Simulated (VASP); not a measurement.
Crystal: Si3N4.

```
N Si
1.0
    -3.26266    3.26266    3.26266
     3.26266   -3.26266    3.26266
     3.26266    3.26266   -3.26266
N Si
8 6
Direct
  0.56280 0.56280 0.56280
  0.43720 0.50000 0.00000
  0.50000 0.00000 0.93720
  0.00000 0.43720 0.50000
  0.93720 0.50000 0.00000
  0.06280 0.06280 0.06280
  0.00000 0.93720 0.50000
  0.50000 0.00000 0.43720
  0.25000 0.12500 0.87500
  0.87500 0.25000 0.12500
  0.75000 0.37500 0.62500
  0.62500 0.75000 0.37500
  0.12500 0.87500 0.25000
  0.37500 0.62500 0.75000
```

* Program: VASP 6.6.1
* Task: relaxation of cell and atoms
* Functional: LDA
* Potentials or basis: VASP PAW LDA potentials, release 64 (N, Si)
* Cutoff: 600 eV
* k mesh: 6 × 6 × 6
* Occupations: fermi-dirac, width 0.02 eV
* Spin: no spin polarisation

At the start: pressure -13.0 GPa; volume 9.92 Å³/atom.

Q: Where does the relaxation end?

A: Over 6 steps the energy falls by 20.8 meV/atom and the volume is 9.43 Å³/atom (-5.0 %); space group I-43d (No. 220, to 0.1 Å) before and after.

Step by step:
```tsv
step	energy change (eV)	largest force (eV/Å)	pressure (GPa)	volume (Å³)
1	0.0000	0.0870	-12.97	138.92
2	0.2789	0.2492	22.09	123.39
3	-0.2895	0.0416	-0.26	132.19
4	-0.2895	0.0445	0.02	132.06
5	-0.2901	0.0341	0.03	132.04
6	-0.2910	0.0038	0.03	131.97
```

Final structure:
```
N Si
1.0
    -3.20726    3.20726    3.20726
     3.20726   -3.20726    3.20726
     3.20726    3.20726   -3.20726
N Si
8 6
Direct
  0.56174 0.56174 0.56174
  0.43826 0.50000 0.00000
  0.50000 0.00000 0.93826
  0.00000 0.43826 0.50000
  0.93826 0.50000 0.00000
  0.06174 0.06174 0.06174
  0.00000 0.93826 0.50000
  0.50000 0.00000 0.43826
  0.25000 0.12500 0.87500
  0.87500 0.25000 0.12500
  0.75000 0.37500 0.62500
  0.62500 0.75000 0.37500
  0.12500 0.87500 0.25000
  0.37500 0.62500 0.75000
```

Cost: the LDA cell relaxation behind this (14 atoms in its input) took 11 min (wall time) on one MPI rank of virtual AMD Turin. Command: `mpirun -np 1 vasp_std > vasp.out`. The host was shared with other jobs, which can slow a run.
